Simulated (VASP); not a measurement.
Input of a VASP 6.6.1 run:

File INCAR:

```
SYSTEM = GaN
PREC = Accurate ; ENCUT = 520
EDIFF = 1E-6 ; ISMEAR = 0
SIGMA = 0.04 ; LREAL = .False.
LASPH = .True. ; NELM = 120
ALGO = Normal ; ISIF = 2
LWAVE = .False. ; LCHARG = .False.
LDIPOL = .True. ; IDIPOL = 3
DIPOL = 0.5 0.5 0.655 ; GGA = PS
IVDW = 13 ; NBANDS = 16
GGA_COMPAT = .False. ; NELMDL = -8
```

Contents of KPOINTS:

```
regular mesh
0
Gamma
  12 12 1
  0 0 0
```

The input POSCAR:

```
GaN
1.0
    3.1541831187      0.0000000000      0.0000000000
   -1.5770915594      2.7316027090      0.0000000000
    0.0000000000      0.0000000000     21.3400000000
Ga N
1 1
Direct
    0.3333333333      0.6666666667      0.6546873761
    0.6666666667      0.3333333333      0.6556255577
```

Potentials or basis: VASP PAW PBE potentials, release 64 (Ga_d, N).

The run is started by

```console
$ cat potpaw_PBE.64/Ga_d/POTCAR potpaw_PBE.64/N/POTCAR > POTCAR
$ mpirun -np 1 vasp_std > vasp.out
```

(1) What does it give for the largest force?

(2) Predict the dispersion energy per atom.

(3) Predict the band gap on the k mesh.

## Answers

(1) 0.074 eV/Å.

(2) -0.077 eV.

(3) 2.48 eV, indirect (least direct gap 2.68 eV).

Caveat: the PAW data sets were made with another functional, which shifts forces and pressure a little.

Run time: the PBEsol+D4 single point behind this (2 atoms in its input) took 56 s of wall time on one MPI rank of Intel Xeon 6975P-C (Granite Rapids). The host was shared, so the time is rough.
